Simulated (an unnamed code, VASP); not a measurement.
Cu in VASP and in the unnamed code

```
CELL_PARAMETERS angstrom
1.19887 -3.90719 0.00000
1.19887 3.90719 0.00000
0.00000 0.00000 2.43570
ATOMIC_POSITIONS crystal
Cu 0.02699 0.75948 0.25000
Cu 0.97301 0.24052 0.75000
```

Change from the starting cell: mode 4 frozen in at -0.256 Å and mode 5 at +0.000 Å (largest displacements).

Alike in both runs: task single point; functional LDA; k mesh 20 × 20 × 18; occupations gaussian, width 0.15 eV; no spin polarisation.

```csv
,VASP,unnamed code
version,VASP 6.6.1,unnamed code
potentials or method,"VASP PAW LDA potentials, release 64 (Cu), cutoff 520 eV","scalar-relativistic, plane waves, PAW"
valence electrons in the cell,22,38
```

|  | VASP | unnamed code | unnamed code less VASP |
| --- | --- | --- | --- |
| gap on the k mesh at the Fermi level (eV) | none | none | - |
| pressure (GPa) | 2.9 | 2.6 | -0.32 |
| traceless stress, the component that is largest in VASP (GPa) | 11.96 | 11.84 | -0.117 |
| rms of the force components (eV/Å) | 0.684 | 0.676 | -0.0078 |

LDA's correlation is that of Perdew and Zunger in VASP and of Perdew and Wang (1992) in the unnamed code. Atom by atom the forces differ by 0.008 eV/Å (rms over components). A gap of «none» marks a metal or a gap that the smearing closes. VASP's potentials hold 22 valence electrons a cell and the unnamed code's 38, so a difference there can come from the potentials and not from the codes.

Run times:

|  | VASP | unnamed code |
| --- | --- | --- |
| wall time | not given | 82 s |
| run on | 1 core | 2 threads |
| processor | virtual AMD Turin | Arm Neoverse N1 |
| launch command | `mpirun -np 1 vasp_std > vasp.out` | `dft run input.yaml --threads 2 --pin off --max-ram 4096MiB --backend cpu --events-out ev --progress --plain --runs-dir out` |

Each run was timed once on a host shared with other jobs, which can slow it. A time includes anything else that the run computed. The unnamed code was a development build. These times show the scale of the cost.
